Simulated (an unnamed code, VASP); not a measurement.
**Two plane-wave programs on Al2Cu**

INCAR

```
SYSTEM = Al2Cu
ALGO     = Fast           ! electronic algorithm
EDIFF    = 1E-6           ! SCF threshold, eV
ENCUT    = 520            ! plane-wave cutoff, eV
GGA      = PS             ! functional
ISIF     = 2              ! what is computed and relaxed
ISMEAR   = 0              ! smearing method
LASPH    = .True.         ! aspherical terms in the spheres
LCHARG   = .True.         ! write CHGCAR
LELF     = .True.         ! ELF
LREAL    = .False.        ! projectors in reciprocal space
LVHAR    = .True.       
LWAVE    = .False.        ! write WAVECAR
NBANDS   = 16             ! bands
NELM     = 100            ! most SCF steps
PREC     = Accurate       ! precision mode
SIGMA    = 0.15           ! smearing width, eV
```

File KPOINTS:

```
k-points
0
Gamma
  16 16 16
  0 0 0
```

Contents of POSCAR:

```
Al2Cu
1.0
   -2.0246315513      2.0246315513      3.0061643383
    2.0246315513     -2.0246315513      3.0061643383
    2.0246315513      2.0246315513     -3.0061643383
Al Cu
2 1
Direct
    0.7500000000      0.2500000000      0.5000000000
    0.2500000000      0.7500000000      0.5000000000
    0.5000000000      0.5000000000      0.0000000000
```

Input for the unnamed code:

```yaml
crystal:
  lattice:
    - [-2.0246315513, 2.0246315513, 3.0061643383]
    - [2.0246315513, -2.0246315513, 3.0061643383]
    - [2.0246315513, 2.0246315513, -3.0061643383]
  atoms:
    - { symbol: Al, position: [0.75, 0.25, 0.5] }
    - { symbol: Al, position: [0.25, 0.75, 0.5] }
    - { symbol: Cu, position: [0.5, 0.5, 0.0] }
basis:
  ecutwfc: 420
kpoints:
  mp_grid: { grid: [16, 16, 16] }
hamiltonian:
  xc: pbesol
scf:
  occupations: { method: gaussian, width: 0.15 }
output:
  forces: true
  stress: true
  eigenvalues: true
```

Change from the starting cell: strain +0.0500 x Voigt [0, 0, 1, 0, 0, 0], atoms carried along.

Alike in both runs: task single point; functional PBEsol; k mesh 16 × 16 × 16; occupations gaussian, width 0.15 eV; no spin polarisation.

```csv
,VASP,unnamed code
version,VASP 6.6.1,unnamed code
potentials or method,"VASP PAW PBE potentials, release 64 (Al, Cu)","scalar-relativistic, plane waves, PAW"
plane-wave cutoff (eV),520,420
valence electrons in the cell,17,25
```

The unnamed code gave:

* gap on the k mesh at the Fermi level (eV): none
* pressure (GPa): -4.5
* traceless stress, the component that is largest in VASP (GPa): -2.78

Problem. Estimate VASP's values.

Solution. gap on the k mesh at the Fermi level (eV): none; pressure (GPa): -4.1; traceless stress, the component that is largest in VASP (GPa): -2.76.

VASP's potentials were made for PBE, not for PBEsol. A gap of «none» marks a metal or a gap that the smearing closes. VASP's potentials hold 17 valence electrons a cell and the unnamed code's 25, so a difference there can come from the potentials and not from the codes.

Run times:

- unnamed code: 3.9 s of wall time on 1 thread of an AMD EPYC 9R45 (Zen 5), started by `dft run input.yaml --threads 1 --pin off --max-ram 2560MiB --backend cpu --events-out ev --progress --plain --runs-dir out`.

Each run was timed once on a host shared with other jobs, which can slow it. A run may also have computed things that aren't shown. The unnamed code was a development build.
